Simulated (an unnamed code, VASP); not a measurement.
**AlN: VASP beside the unnamed code**

File POSCAR:

```
AlN
1.0
    0.0000000000      2.0390571367      2.0390571367
    2.0390571367      0.0000000000      2.0390571367
    2.0390571367      2.0390571367      0.0000000000
Al N
1 1
Direct
    0.0000000000      0.0000000000      0.0000000000
    0.5000000000      0.5000000000      0.5000000000
```

The input INCAR.step1:

```
SYSTEM = AlN
PREC = Accurate
ENCUT = 520
EDIFF = 1E-5
ISMEAR = 0
SIGMA = 0.01
LREAL = .False.
LASPH = .True.
NELM = 60
ALGO = Normal
ISIF = 2
LWAVE = .True.
GGA = PE
NBANDS = 11
```

File INCAR.step2:

```
SYSTEM = AlN
PREC = Accurate
ENCUT = 520
EDIFF = 1E-6
ISMEAR = 0
SIGMA = 0.01
LREAL = .False.
LASPH = .True.
NELM = 60
ALGO = Normal
ISIF = 2
LWAVE = .False.
LCHARG = .True.
GGA = PE
LHFCALC = .True.
HFSCREEN = 0.2079
PRECFOCK = Normal
LELF = .True.
LVHAR = .True.
ISTART = 1
NBANDS = 11
```

Contents of KPOINTS:

```
Automatic mesh
0
Gamma
  8 8 8
  0 0 0
```

Input for the unnamed code:

```yaml
crystal:
  lattice:
    - [0.0, 2.0390571367, 2.0390571367]
    - [2.0390571367, 0.0, 2.0390571367]
    - [2.0390571367, 2.0390571367, 0.0]
  atoms:
    - { symbol: Al, position: [0.0, 0.0, 0.0] }
    - { symbol: "N", position: [0.5, 0.5, 0.5] }
kpoints:
  mp_grid: { grid: [8, 8, 8] }
  band_path:
    path:
      - [0.0, 0.0, 0.0]
      - [0.5, 0.0, 0.5]
      - [0.625, 0.25, 0.625]
      - [0.375, 0.375, 0.75]
      - [0.5, 0.5, 0.5]
      - [0.5, 0.25, 0.75]
      - [0.0, 0.5, 0.5]
    npoints: 1
hamiltonian:
  xc: hse06
scf:
  occupations: { method: fixed }
  n_extra_bands: 4
output:
  forces: true
  stress: true
  eigenvalues: true
```

Change from the starting cell: hydrostatic strain +1.0%.

Alike in both runs: task single point; functional HSE06; k mesh 8 × 8 × 8; no spin polarisation.

|  | VASP | unnamed code |
| --- | --- | --- |
| version | VASP 6.6.1 | unnamed code |
| potentials or method | VASP PAW PBE potentials, release 64 (Al, N) | plane waves, PAW |
| plane-wave cutoff (eV) | 520 | 420 |
| occupations | gaussian, width 0.01 eV | fixed |
| valence electrons in the cell | 8 | 8 |

```csv
,VASP,unnamed code,unnamed code less VASP
gap on the k mesh at the Fermi level (eV),5.70,5.77,+0.067
pressure (GPa),-9.2,-9.3,-0.08
```

The unnamed code's warnings: stress exchange threshold loose, stress scf threshold loose.

How long it took:

|  | VASP | unnamed code |
| --- | --- | --- |
| wall time | not given | 19 s |
| run on | 1 core | 2 threads |
| processor | AMD EPYC 7R43 (Zen 3) | AMD EPYC 7R13 (Zen 3) |
| GPUs | none | 1 NVIDIA H100 GPU |
| launch command | `mpirun -np 1 vasp_std > vasp.out` | not recorded |

Each time is that of a single run on a shared host, so it is rough. A run may also have computed things that aren't shown. The unnamed code was a development build.
